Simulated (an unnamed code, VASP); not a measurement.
## One calculation of AlGa3N4, two programs

```
Al Ga N
1.0
     4.32936    0.00000    0.00000
     0.00000    4.32936    0.00000
     0.00000    0.00000    4.32936
Al Ga N
1 3 4
Direct
  0.00000 0.00000 0.00000
  0.50000 0.50000 0.00000
  0.50000 0.00000 0.50000
  0.00000 0.50000 0.50000
  0.75507 0.75507 0.24493
  0.75507 0.24493 0.75507
  0.24493 0.75507 0.75507
  0.24493 0.24493 0.24493
```

Alike in both runs: task relaxation of the atoms; functional PBEsol; k mesh 6 × 6 × 6; occupations gaussian, width 0.02 eV; no spin polarisation.

|  | VASP | unnamed code |
| --- | --- | --- |
| version | VASP 6.6.1 | unnamed code |
| potentials or method | VASP PAW PBE potentials, release 64 (Al, Ga_d, N) | scalar-relativistic, plane waves, PAW |
| plane-wave cutoff (eV) | 520 | 420 |
| valence electrons in the cell | 62 | 62 |

The unnamed code gave:

| Quantity | Value |
| --- | --- |
| gap on the k mesh at the Fermi level, each at its own relaxed structure (eV) | 2.95 |

**Question.** Estimate VASP's values.

**Answer.** gap on the k mesh at the Fermi level, each at its own relaxed structure (eV): 2.97.

VASP's potentials were made for PBE, not for PBEsol. The unnamed code's warnings: stress scf threshold loose.

Cost of the runs:

|  | VASP | unnamed code |
| --- | --- | --- |
| wall time | not given | 2.5 s |
| run on | 1 core | 2 threads |
| processor | Intel Xeon Platinum 8259CL (Skylake/Cascade Lake) | Intel Xeon 6975P-C (Granite Rapids) |
| launch command | `mpirun -np 1 vasp_std > vasp.out` | `dft run input.yaml --threads 2 --pin off --max-ram 5120MiB --backend cpu --events-out ev --progress --plain --runs-dir out` |

Each time is that of a single run on a shared host, so it is rough. The unnamed code's time covers its whole relaxation, of 2 steps. The unnamed code was a development build. These times show the scale of the cost.
